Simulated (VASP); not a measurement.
# SiGeS4 (Cmmm) in VASP: further runs

SiGeS4 is run at these levels: PBEsol, r2SCAN+rVV10; tasks: single point.

Program: VASP 6.6.1. These are calculated values, not measurements. Logs are shortened: lines on timing, memory, paths and dates and some standing lists are left out, and cuts for length are marked.

### Step 1. The cell of the first run

The structure is orthorhombic, space group Cmmm (No. 65). Conventional cell: a = 7.951 Å, b = 8.116 Å, c = 3.405 Å, α = 90.00°, β = 90.00°, γ = 90.00°. Within 3.0 Å of Si (site symmetry mmm) lie 6 S at 2.26 to 2.40 Å. Ge (site symmetry mmm) has 6 S at 2.32 to 2.57 Å within 3.1 Å. Within 3.0 Å of S (site symmetry m2m) lie 2 Si at 2.26 Å and 1 Ge at 2.57 Å and 1 S at 2.98 Å. Within 3.5 Å of S (site symmetry 2mm) lie 2 Ge at 2.32 Å and 1 Si at 2.40 Å and 11 S at 3.15 to 3.46 Å.

### Step 2. Single point, PBEsol

Contents of INCAR:

```
SYSTEM = SiGeS4
  ALGO = Normal
  EDIFF = 1E-6
  ENCUT = 500
  GGA = PS
  GGA_COMPAT = .FALSE.
  ISIF = 2
  ISMEAR = -1
  LASPH = .TRUE.
  LCHARG = .FALSE.
  LREAL = .FALSE.
  LWAVE = .FALSE.
  NBANDS = 30
  NELM = 120
  PREC = Accurate
  SIGMA = 0.03
```

Contents of KPOINTS:

```
k-points
0
G
  4 4 6
  0 0 0
```

Contents of POSCAR:

```
SiGeS4
1.0
    4.0582342537     -3.9757068863      0.0000000000
    4.0582342537      3.9757068863      0.0000000000
    0.0000000000      0.0000000000      3.4050300852
Si Ge S
1 1 4
Direct
    0.5000000000      0.5000000000      0.5000000000
    0.0000000000      0.0000000000      0.0000000000
    0.6836707005      0.6836707005      0.0000000000
    0.8017966053      0.1982033947      0.5000000000
    0.1982033947      0.8017966053      0.5000000000
    0.3163292995      0.3163292995      0.0000000000
```

Potentials or basis: VASP PAW PBE potentials, release 64 (Si, Ge_d, S).

Run with:

```console
$ cat potpaw_PBE.64/Si/POTCAR potpaw_PBE.64/Ge_d/POTCAR potpaw_PBE.64/S/POTCAR > POTCAR
$ mpirun -np 1 vasp_std > vasp.out
```

OUTCAR:

```text
SYSTEM = SiGeS4
   EDIFF = 1E-6
   ENCUT = 500
   GGA = PS
   ISIF = 2
   ISMEAR = -1
   LASPH = .TRUE.
   LREAL = .FALSE.
   NELM = 120
   PREC = Accurate

 ion  position               nearest neighbor table
   1  0.500  0.500  0.500-   3 2.26   6 2.26   3 2.26   6 2.26   5 2.40   4 2.40
   2  0.000  0.000  0.000-   4 2.32   5 2.32   4 2.32   5 2.32   3 2.57   6 2.57
   3  0.684  0.684  0.000-   1 2.26   1 2.26   2 2.57
   4  0.802  0.198  0.500-   2 2.32   2 2.32   1 2.40
   5  0.198  0.802  0.500-   2 2.32   2 2.32   1 2.40
   6  0.316  0.316  0.000-   1 2.26   1 2.26   2 2.57

  LATTYP: Found a base centered orthorhombic cell.
 ALAT       =     7.9514137726
 B/A-ratio  =     1.0207579104
 C/A-ratio  =     0.4282295177

  Lattice vectors:

 A1 = (  -4.0582342537,  -3.9757068863,   0.0000000000)
 A2 = (   4.0582342537,  -3.9757068863,   0.0000000000)
 A3 = (   0.0000000000,   0.0000000000,   3.4050300852)

Analysis of symmetry for initial positions (statically):
=====================================================================
 Subroutine PRICEL returns:
 Original cell was already a primitive cell.

 Routine SETGRP: Setting up the symmetry group for a
 base centered orthorhombic supercell.

 Subroutine GETGRP returns: Found  8 space group operations
 (whereof  8 operations were pure point group operations)
 out of a pool of  8 trial point group operations.

The static configuration has the point symmetry D_2h.

Analysis of symmetry for dynamics (positions and initial velocities):
=====================================================================
 Subroutine PRICEL returns:
 Original cell was already a primitive cell.

 Routine SETGRP: Setting up the symmetry group for a
 base centered orthorhombic supercell.

 Subroutine GETGRP returns: Found  8 space group operations
 (whereof  8 operations were pure point group operations)
 out of a pool of  8 trial point group operations.

The dynamic configuration has the point symmetry D_2h.

 Subroutine INISYM returns: Found  8 space group operations
 (whereof  8 operations are pure point group operations),
 and found     1 'primitive' translations

----------------------------------------------------------------------------------------

                                     Primitive cell

  volume of cell :     109.8759

  direct lattice vectors                    reciprocal lattice vectors
     4.058234254 -3.975706886  0.000000000     0.123206293 -0.125763799  0.000000000
     4.058234254  3.975706886  0.000000000     0.123206293  0.125763799  0.000000000
     0.000000000  0.000000000  3.405030085     0.000000000  0.000000000  0.293683161

  length of vectors
     5.681153976  5.681153976  3.405030085     0.176057728  0.176057728  0.293683161

  position of ions in fractional coordinates (direct lattice)
     0.500000000  0.500000000  0.500000000
     0.000000000  0.000000000  0.000000000
     0.683670701  0.683670701  0.000000000
     0.801796605  0.198203395  0.500000000
     0.198203395  0.801796605  0.500000000
     0.316329299  0.316329299  0.000000000

  ion indices of the primitive-cell ions
   primitive index   ion index
                 1           1
                 2           2
                 3           3
                 4           4
                 5           5
                 6           6

----------------------------------------------------------------------------------------

 KPOINTS: k-points

Automatic generation of k-mesh.
 Grid dimensions read from file:
 generate k-points for:    4    4    6

 Generating k-lattice:

  Cartesian coordinates                     Fractional coordinates (reciprocal lattice)
     0.030801573 -0.031440950  0.000000000     0.250000000 -0.000000000  0.000000000
     0.030801573  0.031440950  0.000000000    -0.000000000  0.250000000  0.000000000
     0.000000000  0.000000000  0.048947194     0.000000000  0.000000000  0.166666667

  Length of vectors
     0.044014432  0.044014432  0.048947194

  Shift w.r.t. Gamma in fractional coordinates (k-lattice)
     0.000000000  0.000000000  0.000000000

 Subroutine IBZKPT returns following result:
 ===========================================

 Found     28 irreducible k-points:

 Following reciprocal coordinates:
            Coordinates               Weight
  0.000000  0.000000  0.000000      1.000000
  0.250000  0.000000  0.000000      4.000000
  0.500000  0.000000  0.000000      2.000000
  0.250000  0.250000  0.000000      2.000000
  0.500000  0.250000  0.000000      4.000000
 -0.250000  0.250000  0.000000      2.000000
[... 16 lines left out ...]
  0.250000  0.000000  0.500000      4.000000
  0.500000  0.000000  0.500000      2.000000
 [... further k-points ...]
   k-points           NKPTS =     28   k-points in BZ     NKDIM =     28   number of bands    NBANDS=     30
   number of dos      NEDOS =    301   number of ions     NIONS =      6
   total plane-waves  NPLWV =  49392
[... 37 lines left out ...]
  Fermi-wavevector in a.u.,A,eV,Ry     =   1.188111  2.245205 19.206099  1.411608
  Thomas-Fermi vector in A             =   2.324248
   LORBIT       =      0    0 simple, 1 ext, 2 COOP (PROOUT), +10 PAW based schemes
   GGA     = PS    functional components
   LHFCALC =     F    Hartree Fock is set to
   AEXX    =    0.0000 exact exchange contribution
   IVDW    =     0    specifies the selected vdW correction
   LEPSILON=     F    determine dielectric tensor
   LRPA    =     F    only Hartree local field effects (RPA)
 non-spin polarized calculation
  energy-cutoff  :      500.00
  volume of cell :      109.88
 maximum number of plane-waves:      2812
 NGX is ok and might be reduce to    42
   NGX = 21   NGY = 21   NGZ = 13

 number of electron      41.9999993 magnetization

 Free energy of the ion-electron system (eV)
  ---------------------------------------------------
  ext. energy  EPLUGINS =         0.00000000
  ---------------------------------------------------
  free energy    TOTEN  =       -29.53600854 eV

  energy without entropy =      -29.53462068  energy(sigma->0) =      -29.53531461

 E-fermi :   5.9137     XC(G=0): -10.3080

 val. band max:        5.8970869095   @ k =   0.0000   0.0000   0.1667
 cond. band min:       6.0323132901   @ k =   0.0000   0.0000   0.3333
 fundamental gap:      0.1352263807
 Fermi energy:         5.9137092240

 k-point     1 :       0.0000    0.0000    0.0000
  band No.  band energies     occupation
      1     -19.6679      2.00000
      2     -19.5940      2.00000
      3     -19.5895      2.00000
      4     -19.5872      2.00000
      5     -19.5557      2.00000
      6     -10.0871      2.00000
[... 22 lines left out ...]
     29      11.8003      0.00000
     30      12.8404      0.00000

 k-point     2 :       0.2500    0.0000    0.0000
  band No.  band energies     occupation
      1     -19.6679      2.00000
      2     -19.5940      2.00000
      3     -19.5895      2.00000
      4     -19.5872      2.00000
      5     -19.5557      2.00000
      6      -9.8926      2.00000
[... 22 lines left out ...]
     29      11.7828      0.00000
     30      12.8206      0.00000

 k-point     3 :       0.5000    0.0000    0.0000
  band No.  band energies     occupation
      1     -19.6679      2.00000
      2     -19.5940      2.00000
      3     -19.5895      2.00000
      4     -19.5872      2.00000
      5     -19.5557      2.00000
      6      -9.3839      2.00000
[... 22 lines left out ...]
     29      10.8436      0.00000
     30      13.3464      0.00000

 k-point     4 :       0.2500    0.2500    0.0000
  band No.  band energies     occupation
      1     -19.6679      2.00000
      2     -19.5940      2.00000
      3     -19.5895      2.00000
      4     -19.5872      2.00000
      5     -19.5557      2.00000
      6      -9.7483      2.00000
[... 616 lines left out ...]
     29      12.8975      0.00000
     30      13.5059      0.00000

 k-point    23 :       0.2500    0.0000    0.5000
  band No.  band energies     occupation
      1     -19.6457      2.00000
      2     -19.6182      2.00000
      3     -19.6043      2.00000
      4     -19.5880      2.00000
      5     -19.5313      2.00000
      6      -7.7543      2.00000
[... 22 lines left out ...]
     29      12.6425      0.00000
     30      14.2215      0.00000

 k-point    24 :       0.5000    0.0000    0.5000
  band No.  band energies     occupation
      1     -19.6457      2.00000
      2     -19.6182      2.00000
      3     -19.6043      2.00000
      4     -19.5879      2.00000
      5     -19.5313      2.00000
      6      -7.6465      2.00000
[... 22 lines left out ...]
     29      11.4644      0.00000
     30      14.6175      0.00000

 [... further k-points ...]

------------------------ aborting loop because EDIFF is reached ----------------------------------------

  FORCE on cell =-STRESS in cart. coord.  units (eV):
  Direction    XX          YY          ZZ          XY          YZ          ZX
  --------------------------------------------------------------------------------------
  -------------------------------------------------------------------------------------
  Total       -0.0131458     -0.0609035     -0.0847926      0.0000000      0.0000000      0.0000000
  in kB       -0.1916882     -0.8880762     -1.2364202      0.0000000      0.0000000      0.0000000
  external PRESSURE =      -0.7720615 kB  Pullay stress =       0.0000000 kB

 VOLUME and BASIS-vectors are now :
 -----------------------------------------------------------------------------
  energy-cutoff  :      500.00
  volume of cell :      109.88
      direct lattice vectors                 reciprocal lattice vectors
     4.058234254 -3.975706886  0.000000000     0.123206293 -0.125763799  0.000000000
     4.058234254  3.975706886  0.000000000     0.123206293  0.125763799  0.000000000
     0.000000000  0.000000000  3.405030085     0.000000000  0.000000000  0.293683161

 POSITION                                       TOTAL-FORCE (eV/Angst)
 -----------------------------------------------------------------------------------
      4.05823      0.00000      1.70252         0.000000     -0.000000     -0.000000
      0.00000      0.00000      0.00000         0.000000     -0.000000     -0.000000
      5.54899      0.00000      0.00000        -0.010152      0.000000     -0.000000
      4.05823     -2.39971      1.70252         0.000000     -0.018477      0.000000
      4.05823      2.39971      1.70252         0.000000      0.018477     -0.000000
      2.56748      0.00000      0.00000         0.010152      0.000000      0.000000
 -----------------------------------------------------------------------------------
    total drift:                               -0.000000     -0.000000     -0.000000

  FREE ENERGIE OF THE ION-ELECTRON SYSTEM (eV)
  ---------------------------------------------------
  free  energy   TOTEN  =       -29.5360085442 eV

  energy  without entropy=      -29.5346206807  energy(sigma->0) =      -29.53531461
```

Wall time 2.8 min (1 thread of Intel Xeon 8259CL, shared host); peak memory 0.25 GiB.

What came out:

```yaml
Free_energy: -29.5360 eV
Pressure: -0.1 GPa
Largest_force: 0.018 eV/Å
Band_gap_on_the_k_mesh: zero (bands 21 and 22 overlap by 0.01 eV)
```

Forces on the atoms (eV/Å):
```
Si   0.000  0.000  0.000
Ge   0.000  0.000  0.000
S   -0.010  0.000  0.000
S    0.000 -0.018  0.000
S    0.000  0.018  0.000
S    0.010  0.000  0.000
```

Levels at points of the mesh, in eV from the Fermi level:
| k point | band 17 | band 18 | band 19 | band 20 | band 21 | band 22 | band 23 | band 24 | band 25 | band 26 |
| --- | --- | --- | --- | --- | --- | --- | --- | --- | --- | --- |
| (0.00, 0.00, 0.00) | -1.83 | -1.49 | -0.91 | -0.56 | -0.52 | 0.26 | 1.00 | 2.97 | 3.37 | 3.79 |
| (0.50, 0.00, 0.00) | -2.84 | -1.70 | -1.20 | -0.99 | -0.98 | 0.78 | 1.35 | 2.80 | 3.28 | 3.99 |
| (0.50, 0.50, 0.00) | -2.06 | -1.95 | -1.92 | -1.59 | -1.56 | 0.19 | 1.16 | 4.02 | 4.12 | 4.50 |
| (0.00, 0.00, 0.50) | -3.53 | -2.36 | -2.33 | -2.17 | -2.12 | 0.27 | 1.04 | 4.52 | 5.41 | 5.88 |
| (0.50, 0.00, 0.50) | -2.99 | -1.60 | -1.36 | -1.35 | -1.33 | 1.34 | 1.98 | 2.11 | 2.29 | 5.23 |
| (0.50, 0.50, 0.50) | -3.40 | -1.85 | -1.69 | -1.26 | -1.05 | -0.02 | 0.67 | 4.11 | 4.29 | 4.52 |

Caveat: semilocal functionals underestimate gaps, and a narrow one can read as zero; the PAW data sets were made with another functional, which shifts forces and pressure a little.

### Step 3. Single point, r2SCAN+rVV10

This run uses another cell than the first one, of 18.49 Å³/atom.

Contents of POSCAR:

```
SiGeS4
1.0
    4.0841737544     -4.0099583202      0.0000000000
    4.0841737544      4.0099583202      0.0000000000
    0.0000000000      0.0000000000      3.3871036933
Si Ge S
1 1 4
Direct
    0.5000000000      0.5000000000      0.5000000000
    0.0000000000      0.0000000000      0.0000000000
    0.6822683850      0.6822683850      0.0000000000
    0.8045956112      0.1954043888      0.5000000000
    0.1954043888      0.8045956112      0.5000000000
    0.3177316150      0.3177316150      0.0000000000
```

Contents of INCAR.step1:

```
SYSTEM = SiGeS4
ALGO     = Normal         ! electronic algorithm
EDIFF    = 1E-5           ! SCF threshold, eV
ENCUT    = 550            ! plane-wave cutoff, eV
GGA      = PE             ! functional
GGA_COMPAT= .False.      
ISMEAR   = -1             ! smearing method
LASPH    = .True.         ! aspherical terms in the spheres
LCHARG   = .False.        ! write CHGCAR
LREAL    = .False.        ! projectors in reciprocal space
LWAVE    = .True.         ! write WAVECAR
NBANDS   = 30             ! bands
NELM     = 120            ! most SCF steps
PREC     = Accurate       ! precision mode
SIGMA    = 0.03           ! smearing width, eV
```

Contents of INCAR.step2:

```
SYSTEM = SiGeS4
ALGO     = Normal         ! electronic algorithm
BPARAM   = 11.95        
CPARAM   = 0.0093       
EDIFF    = 1E-6           ! SCF threshold, eV
ENCUT    = 550            ! plane-wave cutoff, eV
GGA_COMPAT= .False.      
ISIF     = 2              ! what is computed and relaxed
ISMEAR   = -1             ! smearing method
ISTART   = 1            
IVDW_NL  = 2            
LASPH    = .True.         ! aspherical terms in the spheres
LCHARG   = .True.         ! write CHGCAR
LELF     = .True.         ! ELF
LMIXTAU  = .True.       
LREAL    = .False.        ! projectors in reciprocal space
LUSE_VDW = .True.       
LVHAR    = .True.       
LWAVE    = .False.        ! write WAVECAR
METAGGA  = R2SCAN         ! meta-GGA
NBANDS   = 30             ! bands
NELM     = 120            ! most SCF steps
PREC     = Accurate       ! precision mode
SIGMA    = 0.03           ! smearing width, eV
```

Contents of KPOINTS:

```
k-points
0
Gamma
  4 4 8
  0 0 0
```

Potentials or basis: VASP PAW PBE potentials, release 64 (Si, Ge_d, S).

Run with:

```console
$ cat potpaw_PBE.64/Si/POTCAR potpaw_PBE.64/Ge_d/POTCAR potpaw_PBE.64/S/POTCAR > POTCAR
$ cp INCAR.step1 INCAR
$ mpirun -np 1 vasp_std > vasp.out
$ cp INCAR.step2 INCAR
$ mpirun -np 1 vasp_std > vasp.out
```

Wall time 15 min (1 thread of Intel Xeon 8259CL, shared host); peak memory 0.57 GiB.

It converged, with:

| Item | Value |
| --- | --- |
| Free energy | -54.9956 eV |
| Pressure | -0.1 GPa |
| Largest force | 0.011 eV/Å |
| Band gap on the k mesh | 0.13 eV (least direct gap 0.52 eV) |

Forces on the atoms (eV/Å):
```
Si   0.000  0.000  0.000
Ge   0.000  0.000  0.000
S   -0.011  0.000  0.000
S    0.000 -0.001  0.000
S    0.000  0.001  0.000
S    0.011  0.000  0.000
```

Stress tensor (GPa, compression positive):
```
-0.14  0.00  0.00
 0.00 -0.03  0.00
 0.00  0.00 -0.09
```

Levels at points of the mesh, in eV from the valence-band top:
```tsv
k point	band 19	band 20	band 21	band 22	band 23	band 24
(0.00, 0.00, 0.00)	-0.65	-0.64	-0.54	0.13	1.42	3.52
(0.50, 0.00, 0.00)	-1.29	-1.13	-1.13	1.07	1.69	3.16
(0.50, 0.50, 0.00)	-1.94	-1.70	-1.62	0.55	1.52	4.40
(0.00, 0.00, 0.50)	-2.37	-2.22	-2.17	0.51	1.31	4.71
(0.50, 0.00, 0.50)	-1.46	-1.45	-1.42	1.55	2.26	2.37
(0.50, 0.50, 0.50)	-1.86	-1.36	-1.13	0.27	1.01	4.54
```

Caveat: semilocal functionals underestimate gaps, and a narrow one can read as zero; the PAW data sets were made with another functional, which shifts forces and pressure a little.

### Step 4. Single point, r2SCAN+rVV10

This run uses another cell than the first one, of 18.49 Å³/atom.

POSCAR is that of step 3.

Contents of INCAR.step1:

```
SYSTEM = SiGeS4
ALGO = Normal
EDIFF = 1E-5
ENCUT = 550
GGA = PE
GGA_COMPAT = .False.
ISMEAR = -1
LASPH = .True.
LCHARG = .False.
LREAL = .False.
LWAVE = .True.
NBANDS = 30
NELM = 120
PREC = Accurate
SIGMA = 0.03
```

Contents of INCAR.step2:

```
SYSTEM = SiGeS4
ALGO = Normal
BPARAM = 11.95
CPARAM = 0.0093
EDIFF = 1E-6
ENCUT = 550
GGA_COMPAT = .False.
ISIF = 2
ISMEAR = -1
ISTART = 1
IVDW_NL = 2
LASPH = .True.
LCHARG = .False.
LMIXTAU = .True.
LREAL = .False.
LUSE_VDW = .True.
LWAVE = .False.
METAGGA = R2SCAN
NBANDS = 30
NELM = 120
PREC = Accurate
SIGMA = 0.03
```

Contents of KPOINTS:

```
k-points
0
Gamma
  6 6 8
  0 0 0
```

Run with:

```console
$ cat potpaw_PBE.64/Si/POTCAR potpaw_PBE.64/Ge_d/POTCAR potpaw_PBE.64/S/POTCAR > POTCAR
$ cp INCAR.step1 INCAR
$ mpirun -np 1 vasp_std > vasp.out
$ cp INCAR.step2 INCAR
$ mpirun -np 1 vasp_std > vasp.out
```

It took 25 min on 1 thread of Intel Xeon 8259CL, shared host; peak memory 0.64 GiB.

Results (log left out):

```
Free energy            : -54.9918 eV
Pressure               : -0.1 GPa
Largest force          : 0.018 eV/Å
Band gap on the k mesh : 0.13 eV (least direct gap 0.45 eV)
```

Forces on the atoms (eV/Å):
```
Si   0.000  0.000  0.000
Ge   0.000  0.000  0.000
S   -0.018  0.000  0.000
S    0.000 -0.013  0.000
S    0.000  0.013  0.000
S    0.018  0.000  0.000
```

Stress tensor (GPa, compression positive):
```
-0.12  0.00  0.00
 0.00 -0.02  0.00
 0.00  0.00 -0.18
```

Levels at points of the mesh, in eV from the valence-band top:
```csv
k point,band 18,band 19,band 20,band 21,band 22,band 23,band 24,band 25
"(0.00, 0.00, 0.00)",-1.53,-0.65,-0.64,-0.54,0.13,1.42,3.52,3.90
"(0.50, 0.00, 0.00)",-1.78,-1.29,-1.13,-1.13,1.07,1.69,3.15,3.66
"(0.50, 0.50, 0.00)",-1.97,-1.94,-1.70,-1.62,0.54,1.52,4.39,4.53
"(0.00, 0.00, 0.50)",-2.41,-2.37,-2.22,-2.17,0.51,1.31,4.71,5.52
"(0.50, 0.00, 0.50)",-1.72,-1.46,-1.45,-1.42,1.55,2.25,2.37,2.54
"(0.50, 0.50, 0.50)",-2.00,-1.86,-1.36,-1.13,0.27,1.01,4.54,4.66
```

Caveat: semilocal functionals underestimate gaps, and a narrow one can read as zero; the PAW data sets were made with another functional, which shifts forces and pressure a little. A k mesh can miss the band edges.

### Step 5. Summary

```csv
level,cell,k mesh,cutoff (eV),gap on the mesh (eV),pressure (GPa),largest force (eV/Å)
PBEsol,"a = 5.681, b = 5.681, c = 3.405 Å, angles 90.0, 90.0, 88.8°, 6 atoms, atomic positions A",4 × 4 × 6,500,none,-0.1,0.02
r2SCAN+rVV10,"a = 5.724, b = 5.724, c = 3.387 Å, angles 90.0, 90.0, 88.9°, 6 atoms, atomic positions B",4 × 4 × 8,550,0.13,-0.1,0.01
r2SCAN+rVV10,"a = 5.724, b = 5.724, c = 3.387 Å, angles 90.0, 90.0, 88.9°, 6 atoms, atomic positions B",6 × 6 × 8,550,0.13,-0.1,0.02
```

Alike in all rows: task single point; potentials or basis VASP PAW PBE potentials, release 64 (Si, Ge_d, S); no spin polarisation; smearing fermi-dirac 0.03 eV.

Caveats: semilocal functionals underestimate gaps, and a narrow one can read as zero; the PAW data sets were made with another functional, which shifts forces and pressure a little.

Absolute energies hang on the potentials; compare differences alone.

The gap in the log of VASP goes by the Fermi energy; the results here count the filled bands.